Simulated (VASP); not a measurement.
A run of VASP 6.6.1 is set up as follows.

Contents of INCAR:

```
PREC = Accurate ; ENCUT = 600
EDIFF = 1E-6 ; ISMEAR = 0
SIGMA = 0.05 ; LREAL = False
LASPH = True ; NELM = 120
ALGO = Normal ; ISIF = 2
LWAVE = False ; LCHARG = False
GGA = PE ; NBANDS = 26
GGA_COMPAT = False
```

Contents of KPOINTS:

```
regular mesh
0
Gamma
  9 9 6
```

POSCAR

```
ZnO
1.0
    3.2797238684      0.0000000000      0.0000000000
   -1.6398619342      2.8403241874      0.0000000000
    0.0000000000      0.0000000000      5.2937796598
Zn O
2 2
Direct
    0.3333333333      0.6666666667     -0.0045739518
    0.6666666667      0.3333333333      0.4954260482
    0.3333333333      0.6666666667      0.4053644294
    0.6666666667      0.3333333333      0.9053644294
```

Potentials or basis: VASP PAW PBE potentials, release 64 (Zn, O).

Command:

```sh
$ cat potpaw_PBE.64/Zn/POTCAR potpaw_PBE.64/O/POTCAR > POTCAR
$ mpirun -np 1 vasp_std > vasp.out
```

Q: Predict the band gap on the k mesh.

A: 0.77 eV.

Q: What does it give for the largest force?

A: 0.549 eV/Å.

Q: Estimate the pressure.

A: 2.1 GPa.

Stress tensor (GPa, compression positive):
```
 4.95  0.00  0.00
 0.00  4.95  0.00
 0.00  0.00 -3.59
```

Caveat: the cell differs from its parent crystal (atoms displaced along a vibrational mode); the stress differs along the axes, from -4 to 5 GPa; semilocal functionals underestimate gaps, and a narrow one can read as zero.

The PBE single point behind this (4 atoms in its input) took 79 s of wall time on one MPI rank of Intel Xeon 8481C. The host was shared with other jobs, which can slow a run.
